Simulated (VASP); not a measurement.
The system is PrMgH.

```xyz
3
Lattice="3.5870 0.0000 0.0000 0.0000 3.5870 0.0000 0.0000 0.0000 3.7832" Properties=species:S:1:pos:R:3 pbc="T T T"
Pr    0.0000    0.0000    0.0000
Mg    1.7935    1.7935    1.8916
H     1.7935    1.7935    0.0000
```

The cell was generated, and may not be a known phase.

* Program: VASP 6.6.1
* Task: relaxation of cell and atoms
* Functional: PBE
* Potentials or basis: VASP PAW PBE potentials, release 64 (Pr, Mg, H)
* Cutoff: 600 eV
* k mesh: 6 × 6 × 4
* Occupations: gaussian, width 0.1 eV
* Spin: no spin polarisation

At the start: pressure 9.2 GPa; volume 16.23 Å³/atom.

Where does the relaxation end?

Over 16 steps the energy falls by 127.2 meV/atom and the volume is 17.84 Å³/atom (+9.9 %); space group P4/mmm (No. 123, to 0.1 Å) before and after.

Step by step:
| step | energy change (eV) | largest force (eV/Å) | pressure (GPa) | volume (Å³) |
| --- | --- | --- | --- | --- |
| 1 | 0.0000 | 0.0000 | 9.19 | 48.68 |
| 2 | -0.3328 | 0.0000 | 3.91 | 55.49 |
| 3 | -0.2531 | 0.0000 | 1.71 | 63.27 |
| 4 | 0.4955 | 0.0000 | -1.65 | 80.67 |
| 5 | 0.1501 | 0.0000 | -6.38 | 73.70 |
| 6 | -0.2723 | 0.0000 | 6.93 | 65.80 |
| 7 | -0.1352 | 0.0000 | 0.59 | 69.68 |
| 8 | 0.0426 | 0.0000 | -5.04 | 70.27 |
| 9 | -0.2723 | 0.0000 | -2.80 | 60.36 |
| 10 | -0.2650 | 0.0000 | -2.77 | 57.83 |
| 11 | -0.3068 | 0.0000 | 1.08 | 52.98 |
| 12 | -0.3083 | 0.0000 | 0.25 | 53.80 |
| 13 | -0.3495 | 0.0000 | 0.68 | 53.09 |
| 14 | -0.3715 | 0.0000 | 1.81 | 51.80 |
| 15 | -0.3780 | 0.0000 | -0.77 | 54.59 |
| 16 | -0.3816 | 0.0000 | 0.13 | 53.52 |

Final structure:
```
CELL_PARAMETERS angstrom
3.35393 0.00000 0.00000
0.00000 3.35393 0.00000
0.00000 0.00000 4.75749
ATOMIC_POSITIONS crystal
Pr 0.00000 0.00000 0.00000
Mg 0.50000 0.50000 0.50000
H 0.50000 0.50000 0.00000
```

Caveat: the k points lie up to 0.33 Å⁻¹ apart in the final cell; a cell axis changed by over 15 % at a fixed basis, so the end point is rough; semilocal functionals describe open f shells poorly, which spoils levels, moments and volumes.

Run time: the PBE cell relaxation behind this (3 atoms in its input) took 31 min of wall time on one MPI rank of Intel Xeon 8259CL. Launch command: `mpirun -np 1 vasp_std > vasp.out`. The host was shared with other jobs, which can slow a run.
